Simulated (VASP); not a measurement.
# PbO (Pmmn) in VASP: a series of runs

The runs below take PbO through single point, with PBE.

All numbers are computed with VASP 6.6.1; they aren't measurements. Logs are shortened: lines on timing, memory, paths and dates and some standing lists are left out, and cuts for length are marked.

## (1) The cell of the first run

It takes space group Pmmn (No. 59, orthorhombic). The conventional cell has a = 3.935 Å, b = 4.014 Å, c = 5.022 Å, α = 90.00°, β = 90.00°, γ = 90.00°. Within 3.0 Å of Pb (site symmetry mm2) lie 4 O at 2.29 to 2.33 Å. O (site symmetry mm2) has 4 Pb at 2.29 to 2.33 Å and 4 O at 2.81 Å within 3.0 Å.

## (2) Single point, PBE (strain +0.0100 x Voigt [1, -1, 0, 0, 0, 0])

Input file INCAR:

```
SYSTEM = PbO
PREC = Accurate ; ENCUT = 520
EDIFF = 1E-6 ; ISMEAR = 0
SIGMA = 0.05 ; LREAL = .FALSE.
LASPH = .TRUE. ; NELM = 100
ALGO = Normal ; ISIF = 2
LWAVE = .FALSE. ; LCHARG = .FALSE.
GGA = PE ; NBANDS = 28
```

Input file KPOINTS:

```
Automatic mesh
0
G
  8 8 6
  0 0 0
```

Input file POSCAR:

```
PbO
1.0
    4.0141440000      0.0000000000      0.0000000000
    0.0000000000      3.9346560000      0.0000000000
    0.0000000000      0.0000000000      5.0220000000
Pb O
2 2
Direct
    0.0000000000      0.5000000000      0.2351000000
    0.5000000000      0.0000000000      0.7649000000
    0.0000000000      0.0000000000      0.0000000000
    0.5000000000      0.5000000000      0.0000000000
```

Potentials or basis: VASP PAW PBE potentials, release 64 (Pb_d, O).

The run is started by

```bash
$ cat potpaw_PBE.64/Pb_d/POTCAR potpaw_PBE.64/O/POTCAR > POTCAR
$ mpirun -np 1 vasp_std > vasp.out
```

OUTCAR:

```text
SYSTEM = PbO
   PREC = Accurate
   ENCUT = 520
   EDIFF = 1E-6
   ISMEAR = 0
   LREAL = .FALSE.
   LASPH = .TRUE.
   NELM = 100
   ISIF = 2
   GGA = PE

 ion  position               nearest neighbor table
   1  0.000  0.500  0.235-   3 2.29   3 2.29   4 2.33   4 2.33   2 3.67   2 3.67   2 3.67   2 3.67
                             2 3.87   2 3.87   2 3.87   2 3.87
   2  0.500  0.000  0.765-   4 2.29   4 2.29   3 2.33   3 2.33   1 3.67   1 3.67   1 3.67   1 3.67
                             1 3.87   1 3.87   1 3.87   1 3.87
   3  0.000  0.000  0.000-   1 2.29   1 2.29   2 2.33   2 2.33
   4  0.500  0.500  0.000-   2 2.29   2 2.29   1 2.33   1 2.33

  LATTYP: Found a simple orthorhombic cell.
 ALAT       =     3.9346560000
 B/A-ratio  =     1.0202020202
 C/A-ratio  =     1.2763504611

  Lattice vectors:

 A1 = (   0.0000000000,  -3.9346560000,   0.0000000000)
 A2 = (   4.0141440000,   0.0000000000,   0.0000000000)
 A3 = (   0.0000000000,   0.0000000000,   5.0220000000)

Analysis of symmetry for initial positions (statically):
=====================================================================
 Subroutine PRICEL returns:
 Original cell was already a primitive cell.

 Routine SETGRP: Setting up the symmetry group for a
 simple orthorhombic supercell.

 Subroutine GETGRP returns: Found  8 space group operations
 (whereof  4 operations were pure point group operations)
 out of a pool of  8 trial point group operations.

The static configuration has the point symmetry C_2v.
 The point group associated with its full space group is D_2h.

Analysis of symmetry for dynamics (positions and initial velocities):
=====================================================================
 Subroutine PRICEL returns:
 Original cell was already a primitive cell.

 Routine SETGRP: Setting up the symmetry group for a
 simple orthorhombic supercell.

 Subroutine GETGRP returns: Found  8 space group operations
 (whereof  4 operations were pure point group operations)
 out of a pool of  8 trial point group operations.

The dynamic configuration has the point symmetry C_2v.
 The point group associated with its full space group is D_2h.

 Subroutine INISYM returns: Found  8 space group operations
 (whereof  4 operations are pure point group operations),
 and found     1 'primitive' translations

----------------------------------------------------------------------------------------

                                     Primitive cell

  volume of cell :      79.3189

  direct lattice vectors                    reciprocal lattice vectors
     4.014144000  0.000000000  0.000000000     0.249119115  0.000000000  0.000000000
     0.000000000  3.934656000  0.000000000     0.000000000  0.254151824  0.000000000
     0.000000000  0.000000000  5.022000000     0.000000000  0.000000000  0.199123855

  length of vectors
     4.014144000  3.934656000  5.022000000     0.249119115  0.254151824  0.199123855

  position of ions in fractional coordinates (direct lattice)
     0.000000000  0.500000000  0.235100000
     0.500000000  0.000000000  0.764900000
     0.000000000  0.000000000  0.000000000
     0.500000000  0.500000000  0.000000000

  ion indices of the primitive-cell ions
   primitive index   ion index
                 1           1
                 2           2
                 3           3
                 4           4

----------------------------------------------------------------------------------------

 KPOINTS: Automatic mesh

Automatic generation of k-mesh.
 Grid dimensions read from file:
 generate k-points for:    8    8    6

 Generating k-lattice:

  Cartesian coordinates                     Fractional coordinates (reciprocal lattice)
     0.031139889  0.000000000  0.000000000     0.125000000  0.000000000  0.000000000
     0.000000000  0.031768978  0.000000000     0.000000000  0.125000000  0.000000000
     0.000000000  0.000000000  0.033187309     0.000000000  0.000000000  0.166666667

  Length of vectors
     0.031139889  0.031768978  0.033187309

  Shift w.r.t. Gamma in fractional coordinates (k-lattice)
     0.000000000  0.000000000  0.000000000

 Subroutine IBZKPT returns following result:
 ===========================================

 Found    100 irreducible k-points:

 Following reciprocal coordinates:
            Coordinates               Weight
  0.000000  0.000000  0.000000      1.000000
  0.125000  0.000000  0.000000      2.000000
  0.250000  0.000000  0.000000      2.000000
  0.375000  0.000000  0.000000      2.000000
  0.500000  0.000000  0.000000      1.000000
  0.000000  0.125000  0.000000      2.000000
[... 16 lines left out ...]
  0.250000  0.500000  0.000000      2.000000
  0.375000  0.500000  0.000000      2.000000
 [... further k-points ...]
   k-points           NKPTS =    100   k-points in BZ     NKDIM =    100   number of bands    NBANDS=     28
   number of dos      NEDOS =    301   number of ions     NIONS =      4
   total plane-waves  NPLWV =  36000
   dimension x,y,z NGX =    30 NGY =   30 NGZ =   40
   dimension x,y,z NGXF=    60 NGYF=   60 NGZF=   80
   ions per type =               2   2
   NGX,Y,Z   is equivalent  to a cutoff of  12.42, 12.68, 13.24 a.u.
   NGXF,Y,Z  is equivalent  to a cutoff of  24.85, 25.35, 26.48 a.u.
 SYSTEM =  PbO
   PREC   = accura    normal or accurate (medium, high low for compatibility)
   ISTART =      0    job   : 0-new  1-cont  2-samecut
   ICHARG =      2    charge: 1-file 2-atom 10-const
   ISPIN  =      1    spin polarized calculation?
   LNONCOLLINEAR =      F non collinear calculations
   LSORBIT =      F    spin-orbit coupling
   LASPH  =      T    aspherical Exc in radial PAW
   ENCUT  =  520.0 eV  38.22 Ry    6.18 a.u.   7.46  7.32  9.34*2*pi/ulx,y,z
   NELM   =    100;   NELMIN=  2; NELMDL= -5     # of ELM steps
   EDIFF  = 0.1E-05   stopping-criterion for ELM
   LREAL  =      F    real-space projection
   EDIFFG = 0.1E-04   stopping-criterion for IOM
   NSW    =      0    number of steps for IOM
   IBRION =     -1    ionic relax: 0-MD 1-quasi-New 2-CG
   NFREE  =      0    steps in history (QN), initial steepest desc. (CG)
   ISIF   =      2    stress and relaxation
   ISYM   =      2    0-nonsym 1-usesym 2-fastsym
   POTIM  = 0.5000    time-step for ionic-motion
   TEBEG  =    0.0;   TEEND  =   0.0 temperature during run
   PSTRESS=    0.0 pullay stress
   NELECT =      40.0000    total number of electrons
   NUPDOWN=      -1.0000    fix difference up-down
   EMIN   =  10.00;   EMAX   =-10.00  energy-range for DOS
   EFERMI =   0.00;   METHOD = LEGACY
   ISMEAR =     0;   SIGMA  =   0.05  broadening in eV -4-tet -1-fermi 0-gaus
   EFERMI_NEDOS =   21; number of points for ismear=-14 and -15
   IALGO  =     38    algorithm
   IMIX   =      4    mixing-type and parameters
     AMIX     =   0.40;   BMIX     =  1.00
     AMIX_MAG =   1.60;   BMIX_MAG =  1.00
  volume/ion in A,a.u.               =      19.83       133.82
  Fermi-wavevector in a.u.,A,eV,Ry     =   1.303075  2.462454 23.102747  1.698004
  Thomas-Fermi vector in A             =   2.434101
   LORBIT       =      0    0 simple, 1 ext, 2 COOP (PROOUT), +10 PAW based schemes
   GGA     = PE    functional components
   LHFCALC =     F    Hartree Fock is set to
   AEXX    =    0.0000 exact exchange contribution
   IVDW    =     0    specifies the selected vdW correction
   LEPSILON=     F    determine dielectric tensor
   LRPA    =     F    only Hartree local field effects (RPA)
 non-spin polarized calculation
 Gauss-broadening in eV      SIGMA  =   0.05
  energy-cutoff  :      520.00
  volume of cell :       79.32
 maximum number of plane-waves:      2175
 NGX is ok and might be reduce to    30

 number of electron      39.9999996 magnetization

 Free energy of the ion-electron system (eV)
  ---------------------------------------------------
  ext. energy  EPLUGINS =         0.00000000
  ---------------------------------------------------
  free energy    TOTEN  =       -21.40683050 eV

  energy without entropy =      -21.40683050  energy(sigma->0) =      -21.40683050

 E-fermi :   5.4349     XC(G=0):  -9.8376

 val. band max:        5.1905051328   @ k =   0.0000   0.1250   0.0000
 cond. band min:       6.4277964347   @ k =   0.5000   0.5000   0.0000
 fundamental gap:      1.2372913019
 Fermi energy:         5.4349076478

 k-point     1 :       0.0000    0.0000    0.0000
  band No.  band energies     occupation
      1     -13.2899      2.00000
      2     -12.7413      2.00000
      3     -10.8562      2.00000
      4     -10.8557      2.00000
      5     -10.7927      2.00000
      6     -10.7728      2.00000
[... 20 lines left out ...]
     27      12.7154      0.00000
     28      13.3181      0.00000

 k-point     2 :       0.1250    0.0000    0.0000
  band No.  band energies     occupation
      1     -13.2560      2.00000
      2     -12.7523      2.00000
      3     -10.8484      2.00000
      4     -10.8466      2.00000
      5     -10.7818      2.00000
      6     -10.7623      2.00000
[... 20 lines left out ...]
     27      13.0497      0.00000
     28      14.1621      0.00000

 k-point     3 :       0.2500    0.0000    0.0000
  band No.  band energies     occupation
      1     -13.1672      2.00000
      2     -12.7880      2.00000
      3     -10.8282      2.00000
      4     -10.8203      2.00000
      5     -10.7499      2.00000
      6     -10.7386      2.00000
[... 20 lines left out ...]
     27      13.3382      0.00000
     28      15.9157      0.00000

 k-point     4 :       0.3750    0.0000    0.0000
  band No.  band energies     occupation
      1     -13.0532      2.00000
      2     -12.8518      2.00000
      3     -10.7991      2.00000
      4     -10.7861      2.00000
      5     -10.7375      2.00000
      6     -10.7336      2.00000
[... 578 lines left out ...]
     27      14.3467      0.00000
     28      14.3467      0.00000

 k-point    23 :       0.2500    0.5000    0.0000
  band No.  band energies     occupation
      1     -12.9222      2.00000
      2     -12.9222      2.00000
      3     -10.7443      2.00000
      4     -10.7443      2.00000
      5     -10.7323      2.00000
      6     -10.7323      2.00000
[... 20 lines left out ...]
     27      13.8583      0.00000
     28      13.8583      0.00000

 k-point    24 :       0.3750    0.5000    0.0000
  band No.  band energies     occupation
      1     -12.9116      2.00000
      2     -12.9116      2.00000
      3     -10.7566      2.00000
      4     -10.7566      2.00000
      5     -10.6833      2.00000
      6     -10.6833      2.00000
[... 20 lines left out ...]
     27      13.6162      0.00000
     28      13.6162      0.00000

 [... further k-points ...]

------------------------ aborting loop because EDIFF is reached ----------------------------------------

  FORCE on cell =-STRESS in cart. coord.  units (eV):
  Direction    XX          YY          ZZ          XY          YZ          ZX
  --------------------------------------------------------------------------------------
  -------------------------------------------------------------------------------------
  Total        2.2456142      3.0247898      2.1414684      0.0000000      0.0000000      0.0000000
  in kB       45.3596100     61.0983318     43.2559481      0.0000000      0.0000000      0.0000000
  external PRESSURE =      49.9046299 kB  Pullay stress =       0.0000000 kB

 VOLUME and BASIS-vectors are now :
 -----------------------------------------------------------------------------
  energy-cutoff  :      520.00
  volume of cell :       79.32
      direct lattice vectors                 reciprocal lattice vectors
     4.014144000  0.000000000  0.000000000     0.249119115  0.000000000  0.000000000
     0.000000000  3.934656000  0.000000000     0.000000000  0.254151824  0.000000000
     0.000000000  0.000000000  5.022000000     0.000000000  0.000000000  0.199123855

 POSITION                                       TOTAL-FORCE (eV/Angst)
 -----------------------------------------------------------------------------------
      0.00000      1.96733      1.18067         0.000000      0.000000      0.505771
      2.00707      0.00000      3.84133         0.000000      0.000000     -0.505771
      0.00000      0.00000      0.00000         0.000000      0.000000     -0.173720
      2.00707      1.96733      0.00000         0.000000      0.000000      0.173720
 -----------------------------------------------------------------------------------
    total drift:                                0.000000      0.000000     -0.000000

  FREE ENERGIE OF THE ION-ELECTRON SYSTEM (eV)
  ---------------------------------------------------
  free  energy   TOTEN  =       -21.4068305033 eV

  energy  without entropy=      -21.4068305033  energy(sigma->0) =      -21.40683050
```

It took 6.9 min on 1 thread of Intel Xeon 8259CL, shared host; peak memory 0.28 GiB.

Results:

| Item | Value |
| --- | --- |
| Free energy | -21.4068 eV |
| Pressure | 5.0 GPa |
| Largest force | 0.506 eV/Å |
| Band gap on the k mesh | 1.24 eV (least direct gap 2.32 eV) |

Forces in eV/Å, atoms in the order of the input:
```
Pb   0.000  0.000  0.506
Pb   0.000  0.000 -0.506
O    0.000  0.000 -0.174
O    0.000  0.000  0.174
```

Levels at points of the mesh, in eV from the valence-band top:
| k point | band 18 | band 19 | band 20 | band 21 | band 22 | band 23 |
| --- | --- | --- | --- | --- | --- | --- |
| (0.00, 0.00, 0.00) | -1.75 | -1.68 | -0.02 | 2.36 | 5.44 | 5.53 |
| (0.50, 0.00, 0.00) | -3.07 | -1.68 | -1.68 | 3.37 | 3.37 | 6.49 |
| (0.00, 0.50, 0.00) | -3.07 | -1.67 | -1.67 | 3.41 | 3.41 | 6.60 |
| (0.50, 0.50, 0.00) | -1.67 | -1.09 | -1.09 | 1.24 | 1.24 | 5.30 |
| (0.00, 0.00, 0.50) | -1.78 | -1.70 | -0.96 | 1.94 | 3.87 | 4.22 |
| (0.50, 0.00, 0.50) | -3.04 | -0.99 | -0.99 | 3.02 | 3.02 | 6.48 |
| (0.00, 0.50, 0.50) | -3.03 | -1.04 | -1.04 | 3.13 | 3.13 | 6.23 |
| (0.50, 0.50, 0.50) | -2.24 | -1.09 | -1.09 | 3.47 | 3.47 | 4.73 |

Caveat: the cell differs from its parent crystal (strain +0.0100 x Voigt [1, -1, 0, 0, 0, 0]); the cell stands under pressure; spin-orbit coupling is left out, which moves the levels of the heavy elements.

## (3) Single point, PBE (strain +0.0250 x Voigt [1, -1, 0, 0, 0, 0])

Input file INCAR:

```
SYSTEM = PbO
PREC = Accurate
ENCUT = 520
EDIFF = 1E-7
ISMEAR = 0
SIGMA = 0.05
LREAL = .False.
LASPH = .True.
NELM = 100
ALGO = Normal
ISIF = 2
LWAVE = .False.
LCHARG = .False.
GGA = PE
NBANDS = 28
```

Input file KPOINTS:

```
regular mesh
0
Gamma
  8 8 6
  0 0 0
```

POSCAR: that of step 2 with these lines changed.

```diff
@@ -2,4 +2,4 @@
 1.0
-    4.0141440000      0.0000000000      0.0000000000
-    0.0000000000      3.9346560000      0.0000000000
+    4.0737600000      0.0000000000      0.0000000000
+    0.0000000000      3.8750400000      0.0000000000
     0.0000000000      0.0000000000      5.0220000000
```

Potentials or basis: VASP PAW PBE potentials, release 64 (Pb_d, O).

The run is started by

```bash
$ cat potpaw_PBE.64/Pb_d/POTCAR potpaw_PBE.64/O/POTCAR > POTCAR
$ mpirun -np 1 vasp_std > vasp.out
```

It took 5.8 min on 1 thread of Intel Xeon 8259CL, shared host; peak memory 0.28 GiB.

The run converged. Its results:

- Free energy: -21.3849 eV
- Pressure: 5.2 GPa
- Largest force: 0.554 eV/Å
- Band gap on the k mesh: 1.23 eV (least direct gap 2.34 eV)

Forces in eV/Å, atoms in the order of the input:
```
Pb   0.000  0.000  0.554
Pb   0.000  0.000 -0.554
O    0.000  0.000 -0.437
O    0.000  0.000  0.437
```

Stress tensor (GPa, compression positive):
```
3.56 0.00 0.00
0.00 7.52 0.00
0.00 0.00 4.56
```

Levels at points of the mesh, in eV from the valence-band top:
```
           k point  band 16  band 17  band 18  band 19  band 20  band 21  band 22  band 23  band 24  band 25
(0.00, 0.00, 0.00)    -4.24    -1.85    -1.77    -1.63    -0.03     2.36     5.30     5.42     6.06     6.21
(0.50, 0.00, 0.00)    -3.25    -3.08    -3.08    -1.69    -1.69     3.34     3.34     6.40     6.40     7.05
(0.00, 0.50, 0.00)    -3.29    -3.08    -3.08    -1.69    -1.69     3.42     3.42     6.40     6.40     6.70
(0.50, 0.50, 0.00)    -3.51    -1.68    -1.68    -1.12    -1.12     1.23     1.23     5.30     5.30     7.84
(0.00, 0.00, 0.50)    -4.09    -1.88    -1.79    -1.65    -0.98     1.95     3.59     4.25     4.49     8.41
(0.50, 0.00, 0.50)    -3.70    -3.05    -3.05    -0.97    -0.97     2.93     2.93     6.67     6.67     7.22
(0.00, 0.50, 0.50)    -3.79    -3.05    -3.05    -1.10    -1.10     3.20     3.20     6.05     6.05     7.47
(0.50, 0.50, 0.50)    -3.94    -2.25    -2.25    -1.12    -1.12     3.46     3.46     4.71     4.71     5.76
```

Caveat: the cell differs from its parent crystal (strain +0.0250 x Voigt [1, -1, 0, 0, 0, 0]); the cell stands under pressure; spin-orbit coupling is left out, which moves the levels of the heavy elements. A k mesh can miss the band edges.

## (4) Single point, PBE (strain +0.0050 x Voigt [1, -1, 0, 0, 0, 0])

Input file INCAR:

```
SYSTEM = PbO
PREC = Accurate ; ENCUT = 520
EDIFF = 1E-7 ; ISMEAR = 0
SIGMA = 0.05 ; LREAL = .False.
LASPH = .True. ; NELM = 60
ALGO = Normal ; ISIF = 2
LWAVE = .False. ; LCHARG = .True.
GGA = PE ; LELF = .True.
LVHAR = .True. ; NBANDS = 28
```

Input file KPOINTS:

```
Automatic mesh
0
Gamma
  8 8 6
  0 0 0
```

POSCAR: that of step 3 with these lines changed.

```diff
@@ -2,4 +2,4 @@
 1.0
-    4.0737600000      0.0000000000      0.0000000000
-    0.0000000000      3.8750400000      0.0000000000
+    3.9942720000      0.0000000000      0.0000000000
+    0.0000000000      3.9545280000      0.0000000000
     0.0000000000      0.0000000000      5.0220000000
```

The run is started by

```bash
$ cat potpaw_PBE.64/Pb_d/POTCAR potpaw_PBE.64/O/POTCAR > POTCAR
$ mpirun -np 1 vasp_std > vasp.out
```

Wall time 6.4 min (1 thread of Intel Xeon 8259CL, shared host); peak memory 0.28 GiB.

Results (log left out):

```
Free energy            : -21.4100 eV
Pressure               : 5.0 GPa
Largest force          : 0.498 eV/Å
Band gap on the k mesh : 1.24 eV (least direct gap 2.32 eV)
```

Forces on the atoms (eV/Å):
```
Pb   0.000  0.000  0.498
Pb   0.000  0.000 -0.498
O    0.000  0.000 -0.087
O    0.000  0.000  0.087
```

Stress tensor (GPa, compression positive):
```
4.90 0.00 0.00
0.00 5.69 0.00
0.00 0.00 4.29
```

Levels at points of the mesh, in eV from the valence-band top:
```csv
k point,band 17,band 18,band 19,band 20,band 21,band 22,band 23,band 24
"(0.00, 0.00, 0.00)",-1.74,-1.74,-1.69,-0.01,2.36,5.44,5.61,5.76
"(0.50, 0.00, 0.00)",-3.06,-3.06,-1.67,-1.67,3.39,3.39,6.53,6.53
"(0.00, 0.50, 0.00)",-3.06,-3.06,-1.67,-1.67,3.41,3.41,6.59,6.59
"(0.50, 0.50, 0.00)",-1.66,-1.66,-1.08,-1.08,1.24,1.24,5.31,5.31
"(0.00, 0.00, 0.50)",-1.78,-1.76,-1.72,-0.96,1.95,3.96,4.14,4.27
"(0.50, 0.00, 0.50)",-3.03,-3.03,-1.00,-1.00,3.05,3.05,6.42,6.42
"(0.00, 0.50, 0.50)",-3.03,-3.03,-1.02,-1.02,3.11,3.11,6.30,6.30
"(0.50, 0.50, 0.50)",-2.23,-2.23,-1.09,-1.09,3.48,3.48,4.74,4.74
```

Caveat: the cell differs from its parent crystal (strain +0.0050 x Voigt [1, -1, 0, 0, 0, 0]); the cell stands under pressure; spin-orbit coupling is left out, which moves the levels of the heavy elements. A k mesh can miss the band edges.

## (5) Summary

| cell | gap on the mesh (eV) | pressure (GPa) | largest force (eV/Å) |
| --- | --- | --- | --- |
| a = 4.014, b = 3.935, c = 5.022 Å, 4 atoms | 1.24 | 5.0 | 0.51 |
| a = 4.074, b = 3.875, c = 5.022 Å, 4 atoms | 1.23 | 5.2 | 0.55 |
| a = 3.994, b = 3.955, c = 5.022 Å, 4 atoms | 1.24 | 5.0 | 0.50 |

Alike in all rows: task single point; level PBE; potentials or basis VASP PAW PBE potentials, release 64 (Pb_d, O); no spin polarisation; k mesh 8 × 8 × 6; cutoff (eV) 520; smearing gaussian 0.05 eV.

Caveats: the cell stands under pressure; spin-orbit coupling is left out, which moves the levels of the heavy elements.

Absolute energies hang on the potentials; compare differences alone.
